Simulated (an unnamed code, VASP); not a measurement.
# Si48H18O in VASP and in the unnamed code

```
Si H O
1.0
     7.68059    7.68059    0.00000
    -7.68059    7.68059    0.00000
     0.00000    0.00000   23.42765
Si H O
48 18 1
Direct
  0.68596 0.31326 0.40967
  0.81484 0.68184 0.40975
  0.05042 0.95004 0.42916
  0.31783 0.18480 0.40965
  0.96271 0.53928 0.43868
  0.20901 0.79173 0.42772
  0.45979 0.03525 0.43883
  0.54030 0.45974 0.43925
  0.87497 0.38928 0.37728
  0.88422 0.87196 0.37615
  0.12794 0.11573 0.37569
  0.38850 0.37580 0.37778
  0.11455 0.62868 0.37797
  0.37039 0.88589 0.37652
  0.61025 0.12380 0.37778
  0.62391 0.61152 0.37754
  0.99904 0.25139 0.32392
  0.00403 0.74973 0.31279
  0.25017 0.99721 0.31183
  0.49927 0.24953 0.31259
  0.24925 0.50028 0.32504
  0.49972 0.75079 0.32468
  0.74861 0.00059 0.32411
  0.74984 0.50085 0.31234
  0.87309 0.12661 0.26458
  0.87764 0.62500 0.25721
  0.12391 0.87590 0.25547
  0.37548 0.12317 0.25667
  0.12682 0.37384 0.26449
  0.37344 0.62638 0.26504
  0.62648 0.87307 0.26439
  0.62296 0.37661 0.25664
  0.75079 0.24910 0.20257
  0.74943 0.75098 0.20260
  0.99591 0.00392 0.20249
  0.24883 0.25110 0.20250
  0.00350 0.49692 0.20281
  0.25185 0.74812 0.20225
  0.50331 0.99637 0.20272
  0.49581 0.50401 0.20272
  0.87500 0.37500 0.14551
  0.87500 0.87500 0.14551
  0.12500 0.12500 0.14551
  0.37500 0.37500 0.14551
  0.12500 0.62500 0.14551
  0.37500 0.87500 0.14551
  0.62500 0.12500 0.14551
  0.62500 0.62500 0.14551
  0.95163 0.29837 0.10671
  0.79837 0.45163 0.10671
  0.95163 0.79837 0.10671
  0.79837 0.95163 0.10671
  0.20163 0.04837 0.10671
  0.04837 0.20163 0.10671
  0.45163 0.29837 0.10671
  0.29837 0.45163 0.10671
  0.20163 0.54837 0.10671
  0.04837 0.70163 0.10671
  0.45163 0.79837 0.10671
  0.29837 0.95163 0.10671
  0.70163 0.04837 0.10671
  0.54837 0.20163 0.10671
  0.70163 0.54837 0.10671
  0.54837 0.70163 0.10671
  0.30591 0.80272 0.51278
  0.01381 0.98782 0.48846
  0.24871 0.74769 0.49376
```

Alike in both runs: task single point; functional PBE; k mesh 1 × 1 × 1; occupations gaussian, width 0.03 eV; no spin polarisation.

|  | VASP | unnamed code |
| --- | --- | --- |
| version | VASP 6.6.1 | unnamed code |
| potentials or method | VASP PAW PBE potentials, release 64 (Si, H, O) | scalar-relativistic, plane waves, PAW |
| plane-wave cutoff (eV) | 520 | 420 |
| valence electrons in the cell | 216 | 216 |

VASP gave:

```
rms of the force components (eV/Å) : 0.112
```

Question: What did the unnamed code give for the same quantities?

Answer: rms of the force components (eV/Å): 0.109.

Run times:

|  | VASP | unnamed code |
| --- | --- | --- |
| wall time | not given | 6.3 s |
| run on | 1 core | 4 threads |
| processor | virtual AMD Turin | AMD EPYC 7R13 (Zen 3) |
| GPUs | none | 1 NVIDIA H100 GPU |
| launch command | `mpirun -np 1 vasp_gam > vasp.out` | not recorded |

Each time is that of a single run on a shared host, so it is rough. A time includes anything else that the run computed. The unnamed code was a development build.
